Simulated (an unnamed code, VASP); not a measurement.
One calculation of CuO, two programs

```xyz
4
Lattice="4.1793 0.0000 0.0000 0.0002 5.1513 0.0000 2.0896 0.0000 2.0804" Properties=species:S:1:pos:R:3 pbc="T T T"
Cu    3.1585    0.0095    1.0402
Cu    5.2482    2.5852    1.0402
O     4.2033    1.2974    2.0804
O     2.1138    3.8730    0.0000
```

Alike in both runs: task single point; functional PBE; k mesh 8 × 7 × 16; occupations gaussian, width 0.1 eV; no spin polarisation.

|  | VASP | unnamed code |
| --- | --- | --- |
| version | VASP 6.6.1 | unnamed code |
| potentials or method | VASP PAW PBE potentials, release 64 (Cu_sv_GW, O) | scalar-relativistic, plane waves, PAW |
| plane-wave cutoff (eV) | 820 | 420 |
| valence electrons in the cell | 50 | 50 |

|  | VASP | unnamed code | unnamed code less VASP |
| --- | --- | --- | --- |
| gap on the k mesh at the Fermi level (eV) | none | none | - |
| pressure (GPa) | -0.6 | 0.0 | +0.65 |

A gap of «none» marks a metal or a gap that the smearing closes. With one functional, cell and mesh, what is left measures potentials, basis and numerics.

Time and hardware:

|  | VASP | unnamed code |
| --- | --- | --- |
| wall time | not given | 3.8 s |
| run on | 1 core | 4 threads |
| processor | Intel Xeon Platinum 8488C (Sapphire Rapids) | Arm Neoverse V2 |
| launch command | `mpirun -np 1 vasp_std > vasp.out` | `dft run input.yaml --threads 4 --pin off --max-ram 10240MiB --backend cpu --events-out ev --progress --plain --runs-dir out` |

Each run was timed once on a host shared with other jobs, which can slow it. A run may also have computed things that aren't shown. The unnamed code was a development build. These times show the scale of the cost.
